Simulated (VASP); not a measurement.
# C2NH3 in VASP: notebook

C2NH3 is run at these levels: PBE; tasks: single point, relaxation of the atoms.

Program: VASP 6.6.1. These are calculated values, not measurements. Logs are shortened: lines on timing, memory, paths and dates and some standing lists are left out, and cuts for length are marked.

### Step 1. The cell of the first run

The cell holds a molecule in a box, 6 atoms: a = 14.028 Å, b = 14.500 Å, c = 15.000 Å, α = 90.00°, β = 90.00°, γ = 90.00°.

### Step 2. Single point, PBE

The input, INCAR:

```
SYSTEM = H3C2N
PREC = Accurate
ENCUT = 520
EDIFF = 1E-6
ISMEAR = 0
SIGMA = 0.005
LREAL = .False.
LASPH = .True.
NELM = 60
ALGO = Normal
ISIF = 2
LWAVE = .False.
LCHARG = .False.
GGA = PE
ISYM = 0
NBANDS = 17
```

The input, KPOINTS:

```
Automatic mesh
0
Gamma
  1 1 1
  0 0 0
```

The input, POSCAR:

```
H3C2N
1.0
   14.0282406575      0.0000000000      0.0000000000
    0.0000000000     14.5000000000      0.0000000000
    0.0000000000      0.0000000000     15.0000000000
C N H
2 1 3
Direct
    0.4205557461      0.4920125073      0.4893488427
    0.5241801775      0.4911356934      0.4908549230
    0.6069585989      0.4904324528      0.4920661500
    0.3937056025      0.4396100684      0.4429114559
    0.3921703181      0.4773087769      0.5560294716
    0.3943757697      0.5598051770      0.4679248682
```

Potentials or basis: VASP PAW PBE potentials, release 64 (C, N, H).

Command:

```
cat potpaw_PBE.64/C/POTCAR potpaw_PBE.64/N/POTCAR potpaw_PBE.64/H/POTCAR > POTCAR
mpirun -np 1 vasp_gam > vasp.out
```

OUTCAR:

```text
SYSTEM = H3C2N
   PREC = Accurate
   ENCUT = 520
   EDIFF = 1E-6
   ISMEAR = 0
   LREAL = .False.
   LASPH = .True.
   NELM = 60
   ISIF = 2
   GGA = PE
   ISYM = 0

 ion  position               nearest neighbor table
   1  0.421  0.492  0.489-   4 1.10   6 1.10   5 1.10   2 1.45
   2  0.524  0.491  0.491-   3 1.16   1 1.45
   3  0.607  0.490  0.492-   2 1.16
   4  0.394  0.440  0.443-   1 1.10
   5  0.392  0.477  0.556-   1 1.10
   6  0.394  0.560  0.468-   1 1.10

IMPORTANT INFORMATION: All symmetrisations will be switched off!
NOSYMM: (Re-)initialisation of all symmetry stuff for point group C_1.

----------------------------------------------------------------------------------------

                                     Primitive cell

  volume of cell :    3051.1423

  direct lattice vectors                    reciprocal lattice vectors
    14.028240657  0.000000000  0.000000000     0.071284777  0.000000000  0.000000000
     0.000000000 14.500000000  0.000000000     0.000000000  0.068965517  0.000000000
     0.000000000  0.000000000 15.000000000     0.000000000  0.000000000  0.066666667

  length of vectors
    14.028240657 14.500000000 15.000000000     0.071284777  0.068965517  0.066666667

  position of ions in fractional coordinates (direct lattice)
     0.420555746  0.492012507  0.489348843
     0.524180177  0.491135693  0.490854923
     0.606958599  0.490432453  0.492066150
     0.393705602  0.439610068  0.442911456
     0.392170318  0.477308777  0.556029472
     0.394375770  0.559805177  0.467924868

  ion indices of the primitive-cell ions
   primitive index   ion index
                 1           1
                 2           2
                 3           3
                 4           4
                 5           5
                 6           6

----------------------------------------------------------------------------------------

 KPOINTS: Automatic mesh

Automatic generation of k-mesh.
 Grid dimensions read from file:
 generate k-points for:    1    1    1

 Generating k-lattice:

  Cartesian coordinates                     Fractional coordinates (reciprocal lattice)
     0.071284777  0.000000000  0.000000000     1.000000000  0.000000000  0.000000000
     0.000000000  0.068965517  0.000000000     0.000000000  1.000000000  0.000000000
     0.000000000  0.000000000  0.066666667     0.000000000  0.000000000  1.000000000

  Length of vectors
     0.071284777  0.068965517  0.066666667

  Shift w.r.t. Gamma in fractional coordinates (k-lattice)
     0.000000000  0.000000000  0.000000000

 Subroutine IBZKPT returns following result:
 ===========================================

 Found      1 irreducible k-points:

 Following reciprocal coordinates:
            Coordinates               Weight
  0.000000  0.000000  0.000000      1.000000
   k-points           NKPTS =      1   k-points in BZ     NKDIM =      1   number of bands    NBANDS=     17
   number of dos      NEDOS =    301   number of ions     NIONS =      6
   total plane-waves  NPLWV = ******
   dimension x,y,z NGX =   108 NGY =  108 NGZ =  112
   dimension x,y,z NGXF=   216 NGYF=  216 NGZF=  224
   ions per type =               2   1   3
   NGX,Y,Z   is equivalent  to a cutoff of  12.80, 12.38, 12.41 a.u.
   NGXF,Y,Z  is equivalent  to a cutoff of  25.60, 24.76, 24.83 a.u.
 SYSTEM =  H3C2N
   PREC   = accura    normal or accurate (medium, high low for compatibility)
   ISTART =      0    job   : 0-new  1-cont  2-samecut
   ICHARG =      2    charge: 1-file 2-atom 10-const
   ISPIN  =      1    spin polarized calculation?
   LNONCOLLINEAR =      F non collinear calculations
   LSORBIT =      F    spin-orbit coupling
   LASPH  =      T    aspherical Exc in radial PAW
   ENCUT  =  520.0 eV  38.22 Ry    6.18 a.u.  26.08 26.96 27.89*2*pi/ulx,y,z
   NELM   =     60;   NELMIN=  2; NELMDL= -5     # of ELM steps
   EDIFF  = 0.1E-05   stopping-criterion for ELM
   LREAL  =      F    real-space projection
   EDIFFG = 0.1E-04   stopping-criterion for IOM
   NSW    =      0    number of steps for IOM
   IBRION =     -1    ionic relax: 0-MD 1-quasi-New 2-CG
   NFREE  =      0    steps in history (QN), initial steepest desc. (CG)
   ISIF   =      2    stress and relaxation
   ISYM   =      0    0-nonsym 1-usesym 2-fastsym
   POTIM  = 0.5000    time-step for ionic-motion
   TEBEG  =    0.0;   TEEND  =   0.0 temperature during run
   PSTRESS=    0.0 pullay stress
   NELECT =      16.0000    total number of electrons
   NUPDOWN=      -1.0000    fix difference up-down
   EMIN   =  10.00;   EMAX   =-10.00  energy-range for DOS
   EFERMI =   0.00;   METHOD = LEGACY
   ISMEAR =     0;   SIGMA  =   0.01  broadening in eV -4-tet -1-fermi 0-gaus
   EFERMI_NEDOS =   21; number of points for ismear=-14 and -15
   IALGO  =     38    algorithm
   IMIX   =      4    mixing-type and parameters
     AMIX     =   0.40;   BMIX     =  1.00
     AMIX_MAG =   1.60;   BMIX_MAG =  1.00
  volume/ion in A,a.u.               =     508.52      3431.69
  Fermi-wavevector in a.u.,A,eV,Ry     =   0.284420  0.537477  1.100642  0.080895
  Thomas-Fermi vector in A             =   1.137193
   LORBIT       =      0    0 simple, 1 ext, 2 COOP (PROOUT), +10 PAW based schemes
   GGA     = PE    functional components
   LHFCALC =     F    Hartree Fock is set to
   AEXX    =    0.0000 exact exchange contribution
   IVDW    =     0    specifies the selected vdW correction
   LEPSILON=     F    determine dielectric tensor
   LRPA    =     F    only Hartree local field effects (RPA)
 non-spin polarized calculation
 Gauss-broadening in eV      SIGMA  =   0.01
  energy-cutoff  :      520.00
  volume of cell :     3051.14
 maximum number of plane-waves:     41008
 NGX is ok and might be reduce to   108

 number of electron      15.9999998 magnetization

 Free energy of the ion-electron system (eV)
  ---------------------------------------------------
  ext. energy  EPLUGINS =         0.00000000
  ---------------------------------------------------
  free energy    TOTEN  =       -36.72277052 eV

  energy without entropy =      -36.72277052  energy(sigma->0) =      -36.72277052

 E-fermi :  -7.9608     XC(G=0):  -0.3528

 val. band max:       -8.0025365158   @ k =   0.0000   0.0000   0.0000
 cond. band min:      -0.7381685270   @ k =   0.0000   0.0000   0.0000
 fundamental gap:      7.2643679888
 Fermi energy:        -7.9607842433

 k-point     1 :       0.0000    0.0000    0.0000
  band No.  band energies     occupation
      1     -22.4791      2.00000
      2     -19.2829      2.00000
      3     -12.7258      2.00000
      4     -11.3790      2.00000
      5     -11.3789      2.00000
      6      -8.4280      2.00000
      7      -8.0026      2.00000
      8      -8.0025      2.00000
      9      -0.7382      0.00000
     10      -0.3443      0.00000
     11      -0.3436      0.00000
     12       0.2304      0.00000
     13       0.4107      0.00000
     14       0.4374      0.00000
     15       0.4806      0.00000
     16       0.6564      0.00000
     17       0.7285      0.00000

------------------------ aborting loop because EDIFF is reached ----------------------------------------

  FORCE on cell =-STRESS in cart. coord.  units (eV):
  Direction    XX          YY          ZZ          XY          YZ          ZX
  --------------------------------------------------------------------------------------
  -------------------------------------------------------------------------------------
  Total        0.3716072     -0.0429359     -0.0434827     -0.0039776      0.0001208      0.0069514
  in kB        0.1951337     -0.0225459     -0.0228331     -0.0020887      0.0000634      0.0036502
  external PRESSURE =       0.0499182 kB  Pullay stress =       0.0000000 kB

 VOLUME and BASIS-vectors are now :
 -----------------------------------------------------------------------------
  energy-cutoff  :      520.00
  volume of cell :     3051.14
      direct lattice vectors                 reciprocal lattice vectors
    14.028240657  0.000000000  0.000000000     0.071284777  0.000000000  0.000000000
     0.000000000 14.500000000  0.000000000     0.000000000  0.068965517  0.000000000
     0.000000000  0.000000000 15.000000000     0.000000000  0.000000000  0.066666667

 POSITION                                       TOTAL-FORCE (eV/Angst)
 -----------------------------------------------------------------------------------
      5.89966      7.13418      7.34023         0.016722     -0.000268      0.000512
      7.35333      7.12147      7.36282        -0.409206      0.003537     -0.006200
      8.51456      7.11127      7.38099         0.412889     -0.003506      0.006189
      5.52300      6.37435      6.64367        -0.006696     -0.013508     -0.012327
      5.50146      6.92098      8.34044        -0.007175     -0.003553      0.017562
      5.53240      8.11718      7.01887        -0.006533      0.017299     -0.005737
 -----------------------------------------------------------------------------------
    total drift:                                0.000385     -0.000179      0.000081

  FREE ENERGIE OF THE ION-ELECTRON SYSTEM (eV)
  ---------------------------------------------------
  free  energy   TOTEN  =       -36.7227705193 eV

  energy  without entropy=      -36.7227705193  energy(sigma->0) =      -36.72277052
```

Run time: 2.4 min. Hardware: 1 thread of Oxide Virtual Turin-like, shared host; peak memory 1.8 GiB.

Results:

```yaml
Free_energy: -36.7228 eV
Largest_force: 0.413 eV/Å
Gap_between_the_frontier_levels: 7.26 eV
```

Forces on the atoms (eV/Å):
```
C    0.017  0.000  0.001
C   -0.409  0.004 -0.006
N    0.413 -0.004  0.006
H   -0.007 -0.014 -0.012
H   -0.007 -0.004  0.018
H   -0.007  0.017 -0.006
```

Levels at points of the mesh, in eV from the valence-band top:
| k point | band 4 | band 5 | band 6 | band 7 | band 8 | band 9 | band 10 | band 11 | band 12 | band 13 |
| --- | --- | --- | --- | --- | --- | --- | --- | --- | --- | --- |
| (0.00, 0.00, 0.00) | -3.38 | -3.38 | -0.43 | 0.00 | 0.00 | 7.26 | 7.66 | 7.66 | 8.23 | 8.41 |

### Step 3. Relaxation of the atoms, PBE

The input, INCAR:

```
SYSTEM = H3C2N
  ALGO = Normal
  EDIFF = 1E-6
  EDIFFG = -0.01
  ENCUT = 520
  GGA = PE
  IBRION = 2
  ISIF = 2
  ISMEAR = 0
  ISYM = 0
  LASPH = .TRUE.
  LCHARG = .FALSE.
  LREAL = .FALSE.
  LWAVE = .FALSE.
  NELM = 100
  NSW = 100
  PREC = Accurate
  SIGMA = 0.005
```

The input, KPOINTS:

```
k-points
0
G
  1 1 1
  0 0 0
```

The input, POSCAR:

```
H3C2N
1.0
   14.0282406575      0.0000000000      0.0000000000
    0.0000000000     14.5000000000      0.0000000000
    0.0000000000      0.0000000000     15.0000000000
C N H
2 1 3
Direct
    0.4210856320      0.4915328402      0.4894695980
    0.5234468079      0.4917159156      0.4898038885
    0.6079337292      0.4899331879      0.4927503699
    0.3936923962      0.4394220346      0.4415667837
    0.3920662708      0.4771227320      0.5584332163
    0.3937213766      0.5605779654      0.4671118551
```

Potentials or basis: VASP PAW PBE potentials, release 64 (C, N, H).

Command:

```
cat potpaw_PBE.64/C/POTCAR potpaw_PBE.64/N/POTCAR potpaw_PBE.64/H/POTCAR > POTCAR
mpirun -np 1 vasp_gam > vasp.out
```

Run time: 30 min. Hardware: 1 thread of Oxide Virtual Turin-like, shared host; peak memory 1.8 GiB.

The run converged. Its results:

| Property | Result |
| --- | --- |
| Free energy | -36.7235 eV |
| Largest force after relaxing | 0.005 eV/Å |
| Gap between the frontier levels | 7.24 eV |

Forces in eV/Å, atoms in the order of the input:
```
C    0.000  0.001  0.002
C   -0.004 -0.001  0.000
N    0.005  0.000  0.000
H   -0.001 -0.001 -0.002
H    0.000  0.000  0.000
H    0.001 -0.001  0.000
```

Final structure:
```xyz
6
Lattice="14.0282 0.0000 0.0000 0.0000 14.5000 0.0000 0.0000 0.0000 15.0000" Properties=species:S:1:pos:R:3 pbc="T T T"
C     5.8992    7.1342    7.3401
C     7.3529    7.1217    7.3626
N     8.5176    7.1111    7.3812
H     5.5223    6.3739    6.6434
H     5.5010    6.9208    8.3410
H     5.5314    8.1178    7.0188
```

Levels at points of the mesh, in eV from the valence-band top:
| k point | band 6 | band 7 | band 8 | band 9 | band 10 | band 11 |
| --- | --- | --- | --- | --- | --- | --- |
| (0.00, 0.00, 0.00) | -0.45 | 0.00 | 0.00 | 7.24 | 7.61 | 7.61 |
